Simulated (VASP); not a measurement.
A run of VASP 6.6.1 is set up as follows.

INCAR

```
SYSTEM = KF
PREC = Accurate ; ENCUT = 600
EDIFF = 1E-6 ; ISMEAR = 0
SIGMA = 0.1 ; LREAL = .FALSE.
LASPH = .TRUE. ; NELM = 120
ALGO = Normal ; ISIF = 2
LWAVE = .FALSE. ; LCHARG = .FALSE.
NBANDS = 15 ; GGA_COMPAT = .FALSE.
```

KPOINTS

```
Automatic mesh
0
G
  6 6 6
  0 0 0
```

File POSCAR:

```
KF
1.0
    0.0000000000      2.6735000000      2.6735000000
    2.6735000000      0.0000000000      2.6735000000
    2.6735000000      2.6735000000      0.0000000000
K F
1 1
Direct
    0.0000000000      0.0000000000      0.0000000000
    0.5000000000      0.5000000000      0.5000000000
```

Potentials or basis: VASP PAW LDA potentials, release 64 (K_sv, F).

The run is started by

```sh
$ cat potpaw_LDA.64/K_sv/POTCAR potpaw_LDA.64/F/POTCAR > POTCAR
$ mpirun -np 1 vasp_std > vasp.out
```

Task: Estimate the pressure.

Result: -3.5 GPa.

Task: What does it give for the band gap on the k mesh?

Result: 5.78 eV.

Caveat: the cell stands under tension.

Timing: the LDA single point behind this (2 atoms in its input) needed 14 s of wall time on one MPI rank of Intel Xeon Platinum 8375C (Ice Lake). The host was shared with other jobs.
